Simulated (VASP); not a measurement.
A run of VASP 6.6.1:

File INCAR:

```
ALGO = Normal ; EDIFF = 1E-6
ENCUT = 500 ; GGA = CA
GGA_COMPAT = False ; ISIF = 2
ISMEAR = 0 ; LASPH = True
LCHARG = False ; LREAL = False
LWAVE = False ; NBANDS = 16
NELM = 120 ; PREC = Accurate
SIGMA = 0.01
```

File KPOINTS:

```
k-points
0
Gamma
  8 8 8
```

Contents of POSCAR:

```
InP
1.0
    0.0145682969      2.9209435368      2.9209435368
    2.9209435368      0.0145682969      2.9209435368
    2.9209435368      2.9209435368      0.0145682969
In P
1 1
Direct
   -0.0004202361     -0.0004202361     -0.0004202361
    0.7504202361      0.7504202361      0.7504202361
```

Potentials or basis: VASP PAW LDA potentials, release 64 (In_d, P).

Run with:

```console
$ cat potpaw_LDA.64/In_d/POTCAR potpaw_LDA.64/P/POTCAR > POTCAR
$ mpirun -np 1 vasp_std > vasp.out
```

Hardware: 1 thread of Intel(R) Xeon(R) Platinum 8259CL CPU @ 2.50GHz (Skylake/Cascade Lake), with other jobs on the host.

Q: Estimate the wall time of this run.

A: It took 48 s on 1 thread of Intel(R) Xeon(R) Platinum 8259CL CPU @ 2.50GHz (Skylake/Cascade Lake), on a shared host, peak memory 0.18 GiB. Counts: scf iterations 13, k points 65.
